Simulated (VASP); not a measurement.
# MgO (Fm-3m) in VASP: a series of runs

Runs on MgO. Level: LDA. Tasks: single point.

All numbers are computed with VASP 6.6.1; they aren't measurements. Logs are shortened: lines on timing, memory, paths and dates and some standing lists are left out, and cuts for length are marked.

### 1 The cell of the first run

Symmetry: Fm-3m, No. 225, cubic system. The conventional cell has a = 4.161 Å, b = 4.161 Å, c = 4.161 Å, α = 90.00°, β = 90.00°, γ = 90.00°. Mg (site symmetry m-3m) has 6 O at 2.08 Å within 2.8 Å. O (site symmetry m-3m) has 6 Mg at 2.08 Å within 2.8 Å.

### 2 Single point, LDA

File INCAR:

```
PREC = Accurate ; ENCUT = 840
EDIFF = 1E-6 ; ISMEAR = 0
SIGMA = 0.1 ; LREAL = False
LASPH = True ; NELM = 120
ALGO = Normal ; ISIF = 2
LWAVE = False ; LCHARG = True
LELF = True ; LVHAR = True
NBANDS = 24 ; GGA_COMPAT = False
```

File KPOINTS:

```
Automatic mesh
0
Gamma
  6 6 4
```

File POSCAR:

```
MgO
1.0
    2.9420219319      0.0000000000      0.0000000000
    0.0000000000      2.9420219319      0.0000000000
    0.0000000000      0.0000000000      4.1606473400
Mg O
2 2
Direct
    0.0000000000      0.0000000000      0.0000000000
    0.5000000000      0.5000000000      0.5000000000
    0.5000000000      0.5000000000      0.0000000000
    0.0000000000      1.0000000000      0.5000000000
```

Potentials or basis: VASP PAW LDA potentials, release 64 (Mg_sv, O).

On the command line:

```sh
> cat potpaw_LDA.64/Mg_sv/POTCAR potpaw_LDA.64/O/POTCAR > POTCAR
> mpirun -np 1 vasp_std > vasp.out
```

OUTCAR:

```text
PREC = Accurate
   ENCUT = 840
   EDIFF = 1E-6
   ISMEAR = 0
   LREAL = False
   LASPH = True
   NELM = 120
   ISIF = 2

 ion  position               nearest neighbor table
   1  0.000  0.000  0.000-   3 2.08   3 2.08   3 2.08   3 2.08   4 2.08   4 2.08
   2  0.500  0.500  0.500-   4 2.08   4 2.08   4 2.08   4 2.08   3 2.08   3 2.08
   3  0.500  0.500  0.000-   1 2.08   1 2.08   1 2.08   1 2.08   2 2.08   2 2.08
   4  0.000  0.000  0.500-   2 2.08   2 2.08   2 2.08   2 2.08   1 2.08   1 2.08

  LATTYP: Found a simple tetragonal cell.
 ALAT       =     2.9420219319
 C/A-ratio  =     1.4142135702

  Lattice vectors:

 A1 = (   2.9420219319,   0.0000000000,   0.0000000000)
 A2 = (   0.0000000000,   2.9420219319,   0.0000000000)
 A3 = (   0.0000000000,   0.0000000000,   4.1606473400)

Analysis of symmetry for initial positions (statically):
=====================================================================
 Subroutine PRICEL returns following result:

  LATTYP: Found a face centered cubic cell.
 ALAT       =     4.1606473284

  Lattice vectors:

 A1 = (  -1.4710109659,  -1.4710109659,  -2.0803236700)
 A2 = (   1.4710109659,  -1.4710109659,  -2.0803236700)
 A3 = (   0.0000000000,  -2.9420219319,   0.0000000000)

   2 primitive cells build up your supercell.

 Routine SETGRP: Setting up the symmetry group for a
 simple tetragonal supercell.

 Subroutine GETGRP returns: Found 16 space group operations
 (whereof 16 operations were pure point group operations)
 out of a pool of 16 trial point group operations.

The static configuration has the point symmetry D_4h.

Analysis of symmetry for dynamics (positions and initial velocities):
=====================================================================
 Subroutine PRICEL returns following result:

  LATTYP: Found a face centered cubic cell.
 ALAT       =     4.1606473284

  Lattice vectors:

 A1 = (  -1.4710109659,  -1.4710109659,  -2.0803236700)
 A2 = (   1.4710109659,  -1.4710109659,  -2.0803236700)
 A3 = (   0.0000000000,  -2.9420219319,   0.0000000000)

   2 primitive cells build up your supercell.

 Routine SETGRP: Setting up the symmetry group for a
 simple tetragonal supercell.

 Subroutine GETGRP returns: Found 16 space group operations
 (whereof 16 operations were pure point group operations)
 out of a pool of 16 trial point group operations.

The dynamic configuration has the point symmetry D_4h.

 Subroutine INISYM returns: Found 16 space group operations
 (whereof 16 operations are pure point group operations),
 and found     2 'primitive' translations

----------------------------------------------------------------------------------------

                                     Primitive cell

  volume of cell :      18.0062

  direct lattice vectors                    reciprocal lattice vectors
    -1.471010966 -1.471010966 -2.080323670    -0.339902293  0.000000000 -0.240347215
     1.471010966 -1.471010966 -2.080323670     0.339902293  0.000000000 -0.240347215
     0.000000000 -2.942021932  0.000000000     0.000000000 -0.339902293  0.240347215

  length of vectors
     2.942021940  2.942021940  2.942021932     0.416293589  0.416293589  0.416293589

  position of ions in fractional coordinates (direct lattice)
     0.000000000  0.000000000  0.000000000
     0.500000000  0.500000000  0.500000000

  ion indices of the primitive-cell ions
   primitive index   ion index
                 1           1
                 2           4

----------------------------------------------------------------------------------------

 KPOINTS: Automatic mesh

Automatic generation of k-mesh.
 Grid dimensions read from file:
 generate k-points for:    6    6    4

 Generating k-lattice:

  Cartesian coordinates                     Fractional coordinates (reciprocal lattice)
     0.056650382  0.000000000  0.000000000     0.166666667  0.000000000  0.000000000
     0.000000000  0.056650382  0.000000000     0.000000000  0.166666667  0.000000000
     0.000000000  0.000000000  0.060086804     0.000000000  0.000000000  0.250000000

  Length of vectors
     0.056650382  0.056650382  0.060086804

  Shift w.r.t. Gamma in fractional coordinates (k-lattice)
     0.000000000  0.000000000  0.000000000

 Subroutine IBZKPT returns following result:
 ===========================================

 Found     30 irreducible k-points:

 Following reciprocal coordinates:
            Coordinates               Weight
  0.000000  0.000000  0.000000      1.000000
  0.166667  0.000000  0.000000      4.000000
  0.333333  0.000000  0.000000      4.000000
  0.500000  0.000000  0.000000      2.000000
  0.166667  0.166667  0.000000      4.000000
  0.333333  0.166667  0.000000      8.000000
[... 16 lines left out ...]
  0.333333  0.000000  0.500000      4.000000
  0.500000  0.000000  0.500000      2.000000
 [... further k-points ...]
   k-points           NKPTS =     30   k-points in BZ     NKDIM =     30   number of bands    NBANDS=     24
   number of dos      NEDOS =    301   number of ions     NIONS =      4
   total plane-waves  NPLWV =  31360
   dimension x,y,z NGX =    28 NGY =   28 NGZ =   40
   dimension x,y,z NGXF=    56 NGYF=   56 NGZF=   80
   ions per type =               2   2
   NGX,Y,Z   is equivalent  to a cutoff of  15.82, 15.82, 15.98 a.u.
   NGXF,Y,Z  is equivalent  to a cutoff of  31.64, 31.64, 31.97 a.u.
 SYSTEM =  unknown system
   PREC   = accura    normal or accurate (medium, high low for compatibility)
   ISTART =      0    job   : 0-new  1-cont  2-samecut
   ICHARG =      2    charge: 1-file 2-atom 10-const
   ISPIN  =      1    spin polarized calculation?
   LNONCOLLINEAR =      F non collinear calculations
   LSORBIT =      F    spin-orbit coupling
   LASPH  =      T    aspherical Exc in radial PAW
   ENCUT  =  840.0 eV  61.74 Ry    7.86 a.u.   6.95  6.95  9.83*2*pi/ulx,y,z
   NELM   =    120;   NELMIN=  2; NELMDL= -5     # of ELM steps
   EDIFF  = 0.1E-05   stopping-criterion for ELM
   LREAL  =      F    real-space projection
   EDIFFG = 0.1E-04   stopping-criterion for IOM
   NSW    =      0    number of steps for IOM
   IBRION =     -1    ionic relax: 0-MD 1-quasi-New 2-CG
   NFREE  =      0    steps in history (QN), initial steepest desc. (CG)
   ISIF   =      2    stress and relaxation
   ISYM   =      2    0-nonsym 1-usesym 2-fastsym
   POTIM  = 0.5000    time-step for ionic-motion
   TEBEG  =    0.0;   TEEND  =   0.0 temperature during run
   PSTRESS=    0.0 pullay stress
   NELECT =      32.0000    total number of electrons
   NUPDOWN=      -1.0000    fix difference up-down
   EMIN   =  10.00;   EMAX   =-10.00  energy-range for DOS
   EFERMI =   0.00;   METHOD = LEGACY
   ISMEAR =     0;   SIGMA  =   0.10  broadening in eV -4-tet -1-fermi 0-gaus
   EFERMI_NEDOS =   21; number of points for ismear=-14 and -15
   IALGO  =     38    algorithm
   IMIX   =      4    mixing-type and parameters
     AMIX     =   0.40;   BMIX     =  1.00
     AMIX_MAG =   1.60;   BMIX_MAG =  1.00
  volume/ion in A,a.u.               =       9.00        60.76
  Fermi-wavevector in a.u.,A,eV,Ry     =   1.573888  2.974218 33.703325  2.477125
  Thomas-Fermi vector in A             =   2.675105
   LORBIT       =      0    0 simple, 1 ext, 2 COOP (PROOUT), +10 PAW based schemes
   GGA     = CA    functional components
   LHFCALC =     F    Hartree Fock is set to
   AEXX    =    0.0000 exact exchange contribution
   IVDW    =     0    specifies the selected vdW correction
   LEPSILON=     F    determine dielectric tensor
   LRPA    =     F    only Hartree local field effects (RPA)
 non-spin polarized calculation
 Gauss-broadening in eV      SIGMA  =   0.10
  energy-cutoff  :      840.00
  volume of cell :       36.01
 maximum number of plane-waves:      2026
 NGX is ok and might be reduce to    28

 number of electron      31.9999975 magnetization

 Free energy of the ion-electron system (eV)
  ---------------------------------------------------
  ext. energy  EPLUGINS =         0.00000000
  ---------------------------------------------------
  free energy    TOTEN  =       -26.46674326 eV

  energy without entropy =      -26.46674326  energy(sigma->0) =      -26.46674326

 E-fermi :   3.4115     XC(G=0): -12.1250

 val. band max:        2.8528114593   @ k =   0.0000   0.0000   0.0000
 cond. band min:       7.8869912145   @ k =   0.0000   0.0000   0.0000
 fundamental gap:      5.0341797552
 Fermi energy:         3.4115332930

 k-point     1 :       0.0000    0.0000    0.0000
  band No.  band energies     occupation
      1     -68.3656      2.00000
      2     -68.3504      2.00000
      3     -35.9115      2.00000
      4     -35.8572      2.00000
      5     -35.8572      2.00000
      6     -35.8221      2.00000
[... 16 lines left out ...]
     23      18.5824      0.00000
     24      22.0575      0.00000

 k-point     2 :       0.1667    0.0000    0.0000
  band No.  band energies     occupation
      1     -68.3637      2.00000
      2     -68.3507      2.00000
      3     -35.9043      2.00000
      4     -35.8690      2.00000
      5     -35.8531      2.00000
      6     -35.8389      2.00000
[... 16 lines left out ...]
     23      19.0591      0.00000
     24      21.5686      0.00000

 k-point     3 :       0.3333    0.0000    0.0000
  band No.  band energies     occupation
      1     -68.3591      2.00000
      2     -68.3513      2.00000
      3     -35.8909      2.00000
      4     -35.8854      2.00000
      5     -35.8739      2.00000
      6     -35.8432      2.00000
[... 16 lines left out ...]
     23      20.4873      0.00000
     24      20.7853      0.00000
[... 514 lines left out ...]
 k-point    23 :       0.3333    0.0000    0.5000
  band No.  band energies     occupation
      1     -68.3554      2.00000
      2     -68.3554      2.00000
      3     -35.9139      2.00000
      4     -35.9139      2.00000
      5     -35.8345      2.00000
      6     -35.8345      2.00000
[... 16 lines left out ...]
     23      19.5415      0.00000
     24      19.5415      0.00000

 k-point    24 :       0.5000    0.0000    0.5000
  band No.  band energies     occupation
      1     -68.3541      2.00000
      2     -68.3541      2.00000
      3     -35.9280      2.00000
      4     -35.9280      2.00000
      5     -35.8326      2.00000
      6     -35.8326      2.00000
[... 16 lines left out ...]
     23      19.2395      0.00000
     24      19.2395      0.00000

 [... further k-points ...]

------------------------ aborting loop because EDIFF is reached ----------------------------------------

  FORCE on cell =-STRESS in cart. coord.  units (eV):
  Direction    XX          YY          ZZ          XY          YZ          ZX
  --------------------------------------------------------------------------------------
  -------------------------------------------------------------------------------------
  Total        0.0992233      0.0992233      0.0970538      0.0000000      0.0000000      0.0000000
  in kB        4.4143995      4.4143995      4.3178792      0.0000000      0.0000000      0.0000000
  external PRESSURE =       4.3822261 kB  Pullay stress =       0.0000000 kB

 VOLUME and BASIS-vectors are now :
 -----------------------------------------------------------------------------
  energy-cutoff  :      840.00
  volume of cell :       36.01
      direct lattice vectors                 reciprocal lattice vectors
     2.942021932  0.000000000  0.000000000     0.339902293  0.000000000  0.000000000
     0.000000000  2.942021932  0.000000000     0.000000000  0.339902293  0.000000000
     0.000000000  0.000000000  4.160647340     0.000000000  0.000000000  0.240347215

 POSITION                                       TOTAL-FORCE (eV/Angst)
 -----------------------------------------------------------------------------------
      0.00000      0.00000      0.00000         0.000000      0.000000     -0.000000
      1.47101      1.47101      2.08032        -0.000000     -0.000000     -0.000000
      1.47101      1.47101      0.00000         0.000000      0.000000      0.000000
      0.00000      0.00000      2.08032         0.000000      0.000000      0.000000
 -----------------------------------------------------------------------------------
    total drift:                                0.000000      0.000000      0.000000

  FREE ENERGIE OF THE ION-ELECTRON SYSTEM (eV)
  ---------------------------------------------------
  free  energy   TOTEN  =       -26.4667432569 eV

  energy  without entropy=      -26.4667432569  energy(sigma->0) =      -26.46674326
```

Run time: 38 s. Hardware: 1 thread of Intel Xeon Platinum 8259CL at 2.50GHz (Skylake/Cascade Lake), shared host; peak memory 0.17 GiB.

Results:

| Item | Value |
| --- | --- |
| Free energy | -26.4667 eV |
| Pressure | 0.4 GPa |
| Band gap on the k mesh | 5.03 eV |

### 3 Single point, LDA

File INCAR:

```
SYSTEM = MgO
  PREC = Accurate
  ENCUT = 840
  EDIFF = 1E-6
  ISMEAR = 0
  SIGMA = 0.02
  LREAL = .FALSE.
  LASPH = .TRUE.
  NELM = 120
  ALGO = Normal
  ISIF = 2
  LWAVE = .FALSE.
  LCHARG = .TRUE.
  LELF = .TRUE.
  LVHAR = .TRUE.
  NBANDS = 24
  GGA_COMPAT = .FALSE.
```

File KPOINTS:

```
Automatic mesh
0
G
  8 8 6
  0 0 0
```

POSCAR is that of step 2.

Potentials or basis: VASP PAW LDA potentials, release 64 (Mg_sv, O).

On the command line:

```sh
> cat potpaw_LDA.64/Mg_sv/POTCAR potpaw_LDA.64/O/POTCAR > POTCAR
> mpirun -np 1 vasp_std > vasp.out
```

Wall time 54 s (1 thread of Intel Xeon Platinum 8488C (Sapphire Rapids), shared host); peak memory 0.21 GiB.

Results (log left out):

```yaml
Free_energy: -26.4670 eV
Pressure: 0.4 GPa
Band_gap_on_the_k_mesh: 5.03 eV
```

Levels at points of the mesh, in eV from the valence-band top:
```
           k point  band 13  band 14  band 15  band 16  band 17  band 18  band 19  band 20
(0.00, 0.00, 0.00)    -1.42     0.00     0.00     0.00     5.03     8.93    10.13    13.29
(0.50, 0.00, 0.00)    -2.11    -2.11    -0.71    -0.71     9.68     9.68    11.82    11.82
(0.50, 0.50, 0.00)    -1.42    -1.42    -1.42    -1.42     8.93     8.93    10.13    10.13
(0.00, 0.00, 0.50)    -0.78    -0.78    -0.78    -0.78     8.34     8.34    11.02    11.02
(0.50, 0.00, 0.50)    -0.71    -0.71    -0.71    -0.71     7.97     7.97    12.83    12.83
(0.50, 0.50, 0.50)    -3.11    -3.11    -1.88    -1.88    11.70    11.70    11.70    11.70
```
